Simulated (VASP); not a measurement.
# Co (Im-3m) in VASP: notebook

Co is run at these levels: PBE; tasks: single point.

Everything below comes from runs of VASP 6.6.1. Logs are shortened: lines on timing, memory, paths and dates and some standing lists are left out, and cuts for length are marked.

## (1) The cell of the first run

Symmetry: Im-3m, No. 229, cubic system. Conventional cell: a = 2.812 Å, b = 2.812 Å, c = 2.812 Å, α = 90.00°, β = 90.00°, γ = 90.00°. Within 3.2 Å of Co (site symmetry m-3m) lie 14 Co at 2.43 to 2.81 Å.

## (2) Single point, PBE, collinear spin, ferromagnetic start

File INCAR:

```
SYSTEM = Co
ALGO = Normal ; EDIFF = 1E-6
ENCUT = 520 ; GGA = PE
ISIF = 2 ; ISMEAR = -1
ISPIN = 2 ; LASPH = .True.
LCHARG = .False. ; LMAXMIX = 4
LORBIT = 11 ; LREAL = .False.
LWAVE = .False. ; MAGMOM = 1.826
NBANDS = 14 ; NELM = 150
PREC = Accurate ; SIGMA = 0.1
```

File KPOINTS:

```
k-points
0
Gamma
  8 8 8
  0 0 0
```

File POSCAR:

```
Co
1.0
   -1.4058358652      1.4058358652      1.4058358652
    1.4058358652     -1.4058358652      1.4058358652
    1.4058358652      1.4058358652     -1.4058358652
Co
1
Direct
    0.0000000000      0.0000000000      0.0000000000
```

Potentials or basis: VASP PAW PBE potentials, release 64 (Co).

Launch:

```
$ cat potpaw_PBE.64/Co/POTCAR > POTCAR
$ mpirun -np 1 vasp_std > vasp.out
```

OUTCAR:

```text
SYSTEM = Co
   EDIFF = 1E-6
   ENCUT = 520
   GGA = PE
   ISIF = 2
   ISMEAR = -1
   ISPIN = 2
   LASPH = .True.
   LORBIT = 11
   LREAL = .False.
   NELM = 150
   PREC = Accurate

 ion  position               nearest neighbor table
   1  0.000  0.000  0.000-

  LATTYP: Found a body centered cubic cell.
 ALAT       =     2.8116717304

  Lattice vectors:

 A1 = (  -1.4058358652,   1.4058358652,   1.4058358652)
 A2 = (   1.4058358652,  -1.4058358652,   1.4058358652)
 A3 = (   1.4058358652,   1.4058358652,  -1.4058358652)

Analysis of symmetry for initial positions (statically):
=====================================================================
 Subroutine PRICEL returns:
 Original cell was already a primitive cell.

 Routine SETGRP: Setting up the symmetry group for a
 body centered cubic supercell.

 Subroutine GETGRP returns: Found 48 space group operations
 (whereof 48 operations were pure point group operations)
 out of a pool of 48 trial point group operations.

The static configuration has the point symmetry O_h .

Analysis of symmetry for dynamics (positions and initial velocities):
=====================================================================
 Subroutine PRICEL returns:
 Original cell was already a primitive cell.

 Routine SETGRP: Setting up the symmetry group for a
 body centered cubic supercell.

 Subroutine GETGRP returns: Found 48 space group operations
 (whereof 48 operations were pure point group operations)
 out of a pool of 48 trial point group operations.

The dynamic configuration has the point symmetry O_h .

Analysis of structural, dynamic, and magnetic symmetry:
=====================================================================
 Subroutine PRICEL returns:
 Original cell was already a primitive cell.

 Routine SETGRP: Setting up the symmetry group for a
 body centered cubic supercell.

 Subroutine GETGRP returns: Found 48 space group operations
 (whereof 48 operations were pure point group operations)
 out of a pool of 48 trial point group operations.

The overall configuration has the point symmetry O_h .

 Subroutine INISYM returns: Found 48 space group operations
 (whereof 48 operations are pure point group operations),
 and found     1 'primitive' translations

----------------------------------------------------------------------------------------

                                     Primitive cell

  volume of cell :      11.1138

  direct lattice vectors                    reciprocal lattice vectors
    -1.405835865  1.405835865  1.405835865     0.000000000  0.355660296  0.355660296
[... 115 lines left out ...]
 spin polarized calculation
  energy-cutoff  :      520.00
  volume of cell :       11.11
 maximum number of plane-waves:       321
   NGX =  9   NGY =  9   NGZ =  9

 number of electron       8.9999994 magnetization       1.7969490

 Free energy of the ion-electron system (eV)
  ---------------------------------------------------
  ext. energy  EPLUGINS =         0.00000000
  ---------------------------------------------------
  free energy    TOTEN  =        -6.98694546 eV

  energy without entropy =       -6.94379458  energy(sigma->0) =       -6.96537002

 E-fermi :  10.2578     XC(G=0): -13.2683

 val. band max:       10.2566769353   @ k =   0.2500   0.1250   0.0000
 cond. band min:      10.2755306043   @ k =  -0.3750   0.3750   0.3750
 fundamental gap:      0.0188536690
 Fermi energy:        10.2577619583

 spin component 1

 k-point     1 :       0.0000    0.0000    0.0000
  band No.  band energies     occupation
      1       1.1180      1.00000
      2       7.2101      1.00000
      3       7.2101      1.00000
      4       7.2101      1.00000
      5       8.2703      1.00000
      6       8.2703      1.00000
      7      35.3975      0.00000
      8      35.3975      0.00000
      9      35.3975      0.00000
     10      40.4983      0.00000
     11      40.4983      0.00000
     12      42.1835      0.00000
     13      42.1835      0.00000
     14      42.1835      0.00000
[... 379 lines left out ...]
      3       7.6321      1.00000
      4       8.0103      1.00000
      5       9.0361      1.00000
      6      11.6709      0.00000
      7      21.2702      0.00000
      8      24.3157      0.00000
      9      27.2017      0.00000
     10      30.7167      0.00000
     11      40.3527      0.00000
     12      42.6962      0.00000
     13      44.7592      0.00000
     14      47.1510      0.00000

 [... further k-points ...]

 spin component 2

 k-point     1 :       0.0000    0.0000    0.0000
  band No.  band energies     occupation
      1       1.1891      1.00000
      2       8.8029      1.00000
      3       8.8029      1.00000
      4       8.8029      1.00000
      5      10.6169      0.02682
      6      10.6169      0.02681
      7      35.1828      0.00000
      8      35.1828      0.00000
      9      35.1828      0.00000
     10      40.5965      0.00000
     11      40.5966      0.00000
     12      42.9599      0.00000
     13      42.9599      0.00000
     14      42.9613      0.00000
[... 379 lines left out ...]
      3       9.1873      0.99998
      4       9.6832      0.99681
      5      10.8073      0.00409
      6      12.8960      0.00000
      7      21.8381      0.00000
      8      24.7005      0.00000
      9      27.6679      0.00000
     10      31.0699      0.00000
     11      40.8963      0.00000
     12      42.9546      0.00000
     13      45.6329      0.00000
     14      50.4109      0.00000

 [... further k-points ...]
[... 5 lines left out ...]
  --------------------------------------------------------------------------------------
  -------------------------------------------------------------------------------------
  Total       -0.0201346     -0.0201346     -0.0201346     -0.0000000      0.0000000      0.0000000
  in kB       -2.9026112     -2.9026112     -2.9026112     -0.0000000      0.0000000      0.0000000
  external PRESSURE =      -2.9026112 kB  Pullay stress =       0.0000000 kB

 VOLUME and BASIS-vectors are now :
 -----------------------------------------------------------------------------
  energy-cutoff  :      520.00
  volume of cell :       11.11
      direct lattice vectors                 reciprocal lattice vectors
    -1.405835865  1.405835865  1.405835865     0.000000000  0.355660296  0.355660296
     1.405835865 -1.405835865  1.405835865     0.355660296  0.000000000  0.355660296
     1.405835865  1.405835865 -1.405835865     0.355660296  0.355660296  0.000000000

 POSITION                                       TOTAL-FORCE (eV/Angst)
 -----------------------------------------------------------------------------------
      0.00000      0.00000      0.00000        -0.000000     -0.000000      0.000000
 -----------------------------------------------------------------------------------
    total drift:                                0.000000     -0.000000      0.000000

  FREE ENERGIE OF THE ION-ELECTRON SYSTEM (eV)
  ---------------------------------------------------
  free  energy   TOTEN  =        -6.9869454649 eV

  energy  without entropy=       -6.9437945802  energy(sigma->0) =       -6.96537002

 total charge

# of ion       s       p       d       tot
------------------------------------------
    1        0.482   0.515   7.223   8.220

 magnetization (x)

# of ion       s       p       d       tot
------------------------------------------
    1       -0.001  -0.039   1.854   1.814
```

stdout:

```text
POSCAR found type information on POSCAR Co
 POSCAR found :  1 types and       1 ions
 scaLAPACK will be used
 LDA part: xc-table for (Slater+PW92), standard interpolation
 POSCAR, INCAR and KPOINTS ok, starting setup
 FFT: planning ... GRIDC
 FFT: planning ... GRID_SOFT
 FFT: planning ... GRID
 WAVECAR not read
 entering main loop
```

Wall time 21 s (1 thread of AMD EPYC 7R13, shared host); peak memory 0.1 GiB.

What came out:

| Quantity | Value |
| --- | --- |
| Free energy | -6.9869 eV |
| Pressure | -0.3 GPa |
| Net moment | 1.80 μB per cell |
| Site moments | Co +1.81 μB |
| Valence electrons inside the program's atomic spheres | Co 8.22 |

Levels at points of the mesh, in eV from the Fermi level:
Spin up:
```
           k point  band 1  band 2  band 3  band 4  band 5  band 6  band 7  band 8  band 9  band 10
(0.00, 0.00, 0.00)   -9.14   -3.05   -3.05   -3.05   -1.99   -1.99   25.14   25.14   25.14    30.24
(0.50, 0.00, 0.00)   -5.44   -4.01   -1.93   -1.83   -0.65   -0.09    6.24   18.19   19.56    23.13
(0.50, 0.50, 0.50)   -5.34   -5.34   -0.89   -0.89   -0.89    9.35    9.35    9.35   14.99    14.99
```
Spin down:
| k point | band 1 | band 2 | band 3 | band 4 | band 5 | band 6 | band 7 | band 8 |
| --- | --- | --- | --- | --- | --- | --- | --- | --- |
| (0.00, 0.00, 0.00) | -9.07 | -1.45 | -1.45 | -1.45 | 0.36 | 0.36 | 24.93 | 24.93 |
| (0.50, 0.00, 0.00) | -4.35 | -2.57 | -0.07 | 0.22 | 0.57 | 1.19 | 7.30 | 18.22 |
| (0.50, 0.50, 0.50) | -3.73 | -3.73 | 0.92 | 0.92 | 0.92 | 9.49 | 9.49 | 9.49 |

Caveat: the k points lie up to 0.40 Å⁻¹ apart.

## (3) Single point, PBE

This run uses another cell than the first one, of 10.58 Å³/atom, 0.952 times its volume.

File INCAR:

```
SYSTEM = Co
ALGO = Normal ; EDIFF = 1E-6
ENCUT = 520 ; GGA = PE
ISIF = 2 ; ISMEAR = -1
LASPH = .TRUE. ; LCHARG = .FALSE.
LREAL = .FALSE. ; LWAVE = .FALSE.
NBANDS = 10 ; NELM = 100
PREC = Accurate ; SIGMA = 0.1
```

File KPOINTS:

```
k-points
0
G
  16 16 16
  0 0 0
```

File POSCAR:

```
Co
1.0
   -1.3829513651      1.3829513651      1.3829513651
    1.3829513651     -1.3829513651      1.3829513651
    1.3829513651      1.3829513651     -1.3829513651
Co
1
Direct
    0.0000000000      0.0000000000      0.0000000000
```

Potentials or basis: VASP PAW PBE potentials, release 64 (Co).

Launch:

```
$ cat potpaw_PBE.64/Co/POTCAR > POTCAR
$ mpirun -np 1 vasp_std > vasp.out
```

Run time: 11 s. Hardware: 1 thread of Intel Xeon 6975P-C, shared host; peak memory 0.13 GiB.

The run converged. Its results:

```
Free energy : -6.6597 eV
Pressure    : -0.7 GPa
```

Levels at points of the mesh, in eV from the Fermi level:
| k point | band 1 | band 2 | band 3 | band 4 | band 5 | band 6 | band 7 | band 8 | band 9 | band 10 |
| --- | --- | --- | --- | --- | --- | --- | --- | --- | --- | --- |
| (0.00, 0.00, 0.00) | -8.90 | -1.82 | -1.82 | -1.82 | -0.28 | -0.28 | 26.05 | 26.05 | 26.05 | 31.67 |
| (0.50, 0.00, 0.00) | -4.62 | -2.94 | -0.32 | -0.08 | 0.41 | 0.89 | 7.72 | 19.16 | 21.04 | 24.57 |
| (0.50, 0.50, 0.50) | -4.27 | -4.27 | 0.62 | 0.62 | 0.62 | 10.28 | 10.28 | 10.28 | 16.43 | 16.43 |

Caveat: the run has no spin polarisation.
